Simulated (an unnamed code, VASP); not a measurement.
One calculation of CuSn4, two programs

The input INCAR:

```
SYSTEM = CuSn4
  PREC = Accurate
  ENCUT = 590
  EDIFF = 1E-7
  ISMEAR = 0
  SIGMA = 0.1
  LREAL = .False.
  LASPH = .True.
  NELM = 300
  ALGO = All
  ISIF = 3
  LWAVE = .False.
  LCHARG = .False.
  GGA = PE
  IBRION = 2
  NSW = 90
  EDIFFG = -0.04
  GGA_COMPAT = .False.
  NELMIN = 4
  ISEARCH = 1
  KPAR = 4
```

File KPOINTS:

```
Automatic mesh
0
Gamma
  4 4 4
  0 0 0
```

POSCAR

```
CuSn4
1.0
   -3.4673798300      3.4673798300      3.4673798300
    3.4673798300     -3.4673798300      3.4673798300
    3.4673798300      3.4673798300     -3.4673798300
Cu Sn
1 4
Direct
    0.0000000000      0.0000000000      0.0000000000
    0.0000000000      0.0000000000      0.7463128600
    0.7463128600      0.0000000000      0.0000000000
    0.0000000000      0.7463128600      0.0000000000
    0.2536871400      0.2536871400      0.2536871400
```

Input for the unnamed code:

```yaml
crystal:
  lattice:
    - [-3.46737983, 3.46737983, 3.46737983]
    - [3.46737983, -3.46737983, 3.46737983]
    - [3.46737983, 3.46737983, -3.46737983]
  atoms:
    - { symbol: Cu, position: [0.0, 0.0, 0.0] }
    - { symbol: Sn, position: [0.0, 0.0, 0.74631286] }
    - { symbol: Sn, position: [0.74631286, 0.0, 0.0] }
    - { symbol: Sn, position: [0.0, 0.74631286, 0.0] }
    - { symbol: Sn, position: [0.25368714, 0.25368714, 0.25368714] }
basis:
  ecutwfc: 420
kpoints:
  mp_grid: { grid: [4, 4, 4] }
hamiltonian:
  xc: pbe
scf:
  occupations: { method: gaussian, width: 0.1 }
  lower_state_search: "off"
output:
  forces: true
  stress: true
  eigenvalues: true
relax:
  adjacent_minimum: "off"
  f_tol: 0.04
  max_steps: 70
  cell: { stress_tol: 0.4 }
```

Change from the starting cell: species swapped into the H4C type (I-43m, No. 217).

Alike in both runs: task relaxation of cell and atoms; functional PBE; k mesh 4 × 4 × 4; occupations gaussian, width 0.1 eV; no spin polarisation.

```csv
,VASP,unnamed code
version,VASP 6.6.1,unnamed code
potentials or method,"VASP PAW PBE potentials, release 64 (Cu, Sn_d)","scalar-relativistic, plane waves, PAW"
plane-wave cutoff (eV),590,420
valence electrons in the cell,67,75
```

The unnamed code gave:

```
gap on the k mesh at the Fermi level, each at its own relaxed structure (eV)  : none
relaxed volume (Å³/atom)                                                      : 26.52
relaxed length of the cell vector where the two differ most in proportion (Å) : 5.564
```

Question: What did VASP give for the same quantities?

Answer: gap on the k mesh at the Fermi level, each at its own relaxed structure (eV): none; relaxed volume (Å³/atom): 26.49; relaxed length of the cell vector where the two differ most in proportion (Å): 5.562.

A gap of «none» marks a metal or a gap that the smearing closes. VASP's potentials hold 67 valence electrons a cell and the unnamed code's 75, so a difference there can come from the potentials and not from the codes.

Noted on VASP's run: the volume moved by over 15 %.

Run times:

- unnamed code: 173 s of wall time on 1 thread of an Intel Xeon at 2.5 GHz (Skylake/Cascade Lake), started by `dft run input.yaml --threads 1 --pin off --max-ram 2560MiB --backend cpu --events-out ev --progress --plain --runs-dir out`.

Each time is that of a single run on a host shared with other jobs, which can slow it. The unnamed code's time covers its whole relaxation, of 15 steps. The unnamed code was a development build.
